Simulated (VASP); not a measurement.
A run of VASP 6.6.1:

File INCAR:

```
  PREC = Accurate
  ENCUT = 520
  EDIFF = 1E-8
  ISMEAR = -1
  SIGMA = 0.05
  LREAL = F
  LASPH = T
  NELM = 200
  ALGO = Normal
  ISIF = 2
  LWAVE = F
  LCHARG = F
  ISPIN = 2
  MAGMOM = 3
  LORBIT = 11
  LMAXMIX = 4
  GGA = PE
  LEFG = T
  NBANDS = 18
  GGA_COMPAT = F
```

The input KPOINTS:

```
Automatic mesh
0
Gamma
  18 18 18
```

The input POSCAR:

```
Fe
1.0
    0.0000000000      1.7754728505      1.7754728505
    1.7754728505      0.0000000000      1.7754728505
    1.7754728505      1.7754728505      0.0000000000
Fe
1
Direct
    0.0000000000      0.0000000000      0.0000000000
```

Potentials or basis: VASP PAW PBE potentials, release 64 (Fe_sv).

Command:

```console
$ cat potpaw_PBE.64/Fe_sv/POTCAR > POTCAR
$ mpirun -np 1 vasp_std > vasp.out
```

Hardware: 1 thread of Intel(R) Xeon(R) Platinum 8259CL CPU @ 2.50GHz (Skylake/Cascade Lake) (shared host).

Question: Estimate the wall time of this run.

Answer: Wall time 2.1 min on 1 thread of Intel(R) Xeon(R) Platinum 8259CL CPU @ 2.50GHz (Skylake/Cascade Lake), with other jobs on the host, peak memory 0.17 GiB. Counts: scf iterations 17, k points 195.
